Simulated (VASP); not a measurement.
Wanted: the native input for a VASP 6.6.1 run.

```yaml
Task: single point
Functional: PBEsol
Potentials_or_basis: VASP PAW PBE potentials, release 64 (W_sv, Te)
Cutoff: 520 eV
k_mesh: 14 × 14 × 14
Occupations: gaussian, width 0.1 eV
Spin: collinear spin
Starting_moments: "[0.5, 0.0] μB"
Dipole_correction: no
Further_INCAR_settings: ALGO = Normal; EDIFF = 1e-07; NBANDS = 21
```

The structure of TeW lies in POSCAR:

```
TeW
1.0
    0.0000000000      2.7828287135      2.7828287135
    2.7828287135      0.0000000000      2.7828287135
    2.7828287135      2.7828287135      0.0000000000
W Te
1 1
Direct
    0.0000000000      0.0000000000      0.0000000000
    0.5000000000      0.5000000000      0.5000000000
```

These files were run (other wordings do the same):

INCAR

```
SYSTEM = TeW
PREC = Accurate
ENCUT = 520
EDIFF = 1E-7
ISMEAR = 0
SIGMA = 0.1
LREAL = .FALSE.
LASPH = .TRUE.
NELM = 150
ALGO = Normal
ISIF = 2
LWAVE = .FALSE.
LCHARG = .FALSE.
ISPIN = 2
MAGMOM = 0.5 0
LORBIT = 11
LMAXMIX = 4
GGA = PS
NBANDS = 21
```

KPOINTS

```
regular mesh
0
G
  14 14 14
  0 0 0
```

Potentials or basis: VASP PAW PBE potentials, release 64 (W_sv, Te).

The run is started by

```sh
$ cat potpaw_PBE.64/W_sv/POTCAR potpaw_PBE.64/Te/POTCAR > POTCAR
$ mpirun -np 1 vasp_std > vasp.out
```

Results of the run:

The pressure is -2.9 GPa, the band gap on the k mesh is zero (filled and empty bands overlap) and the net moment is 0.00 μB per cell. The valence electrons inside the program's atomic spheres are W 11.95; Te 3.47.

Caveat: the PAW data sets were made with another functional, which shifts forces and pressure a little; spin-orbit coupling is left out, which moves the levels of the heavy elements.

Run time: 2.4 min on 1 thread of Intel(R) Xeon(R) 6975P-C (Granite Rapids), with other jobs on the host, peak memory 0.29 GiB.
